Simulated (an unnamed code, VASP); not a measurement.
# S in VASP and in the unnamed code

```xyz
8
Lattice="16.8292 0.0000 0.0000 0.0000 16.8292 0.0000 0.0000 0.0000 20.4474" Properties=species:S:1:pos:R:3 pbc="T T T"
S     6.0563    8.4146    8.5137
S     6.7472    6.7472    9.4800
S     6.7472   10.0820    9.4800
S     8.4146    6.0563    8.5137
S     8.4146   10.7729    8.5137
S    10.0820    6.7472    9.4800
S    10.0820   10.0820    9.4800
S    10.7729    8.4146    8.5137
```

Alike in both runs: task relaxation of cell and atoms; functional PBE; dispersion D3(BJ); k mesh 2 × 2 × 1; occupations gaussian, width 0.02 eV; no spin polarisation.

```csv
,VASP,unnamed code
version,VASP 6.6.1,unnamed code
potentials or method,"VASP PAW PBE potentials, release 64 (S)","scalar-relativistic, plane waves, PAW"
plane-wave cutoff (eV),600,420
valence electrons in the cell,48,48
```

```csv
,VASP,unnamed code,unnamed code less VASP
"gap on the k mesh at the Fermi level, each at its own relaxed structure (eV)",3.41,3.31,-0.097
relaxed volume (Å³/atom),730.15,723.96,-6.193
relaxed length of the cell vector where the two differ most in proportion (Å),16.887,16.830,-0.0573
```

How long it took:

|  | VASP | unnamed code |
| --- | --- | --- |
| wall time | not given | 92 s |
| run on | 2 cores (one MPI rank each) | 2 threads |
| processor | AMD EPYC 9R45 (Zen 5) | Arm Neoverse V1 |
| launch command | `mpirun -np 2 vasp_std > vasp.out` | `dft run input.yaml --threads 2 --pin off --max-ram 5120MiB --backend cpu --events-out ev --progress --plain --runs-dir out` |

Each time is that of a single run on a host shared with other jobs, which can slow it. The unnamed code's time covers its whole relaxation, of 4 steps. The unnamed code was a development build. These times show the scale of the cost.
